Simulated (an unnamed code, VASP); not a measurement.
**SiO2: VASP beside the unnamed code**

```xyz
12
Lattice="4.9717 0.0000 0.0000 0.0000 4.9717 0.0000 0.0000 0.0000 6.9223" Properties=species:S:1:pos:R:3 pbc="T T T"
Si    1.4929    1.4929    0.0000
Si    0.9929    3.9788    1.7306
Si    3.4788    3.4788    3.4611
Si    3.9788    0.9929    5.1917
O     1.1892    0.5190    1.2370
O     1.9668    3.6751    2.9676
O     3.7825    4.4527    4.6982
O     3.0049    1.2966    6.4287
O     3.6751    1.9668    3.9547
O     4.4527    3.7825    2.2241
O     1.2966    3.0049    0.4936
O     0.5190    1.1892    5.6853
```

Alike in both runs: task relaxation of cell and atoms; functional PBEsol; k mesh 6 × 6 × 4; occupations gaussian, width 0.02 eV; no spin polarisation.

```csv
,VASP,unnamed code
version,VASP 6.6.1,unnamed code
potentials or method,"VASP PAW PBE potentials, release 64 (Si, O)","scalar-relativistic, plane waves, PAW"
plane-wave cutoff (eV),600,420
valence electrons in the cell,64,64
```

```csv
,VASP,unnamed code,unnamed code less VASP
"gap on the k mesh at the Fermi level, each at its own relaxed structure (eV)",5.56,5.57,+0.009
relaxed volume (Å³/atom),14.73,14.77,+0.035
relaxed length of the cell vector where the two differ most in proportion (Å),6.994,7.009,+0.0151
```

VASP's potentials were made for PBE, not for PBEsol, and the unnamed code warns of the same on its side.

How long it took:

|  | VASP | unnamed code |
| --- | --- | --- |
| wall time | not given | 71 s |
| run on | 1 core | 4 threads |
| processor | Intel Xeon 6975P-C (Granite Rapids) | Arm Neoverse V1 |
| launch command | `mpirun -np 1 vasp_std > vasp.out` | `dft run input.yaml --threads 4 --pin off --max-ram 8192MiB --backend cpu --events-out ev --progress --plain --runs-dir out` |

Each run was timed once on a shared host, so it is rough. The unnamed code's time covers its whole relaxation, of 10 steps. The unnamed code was a development build. These times show the scale of the cost.
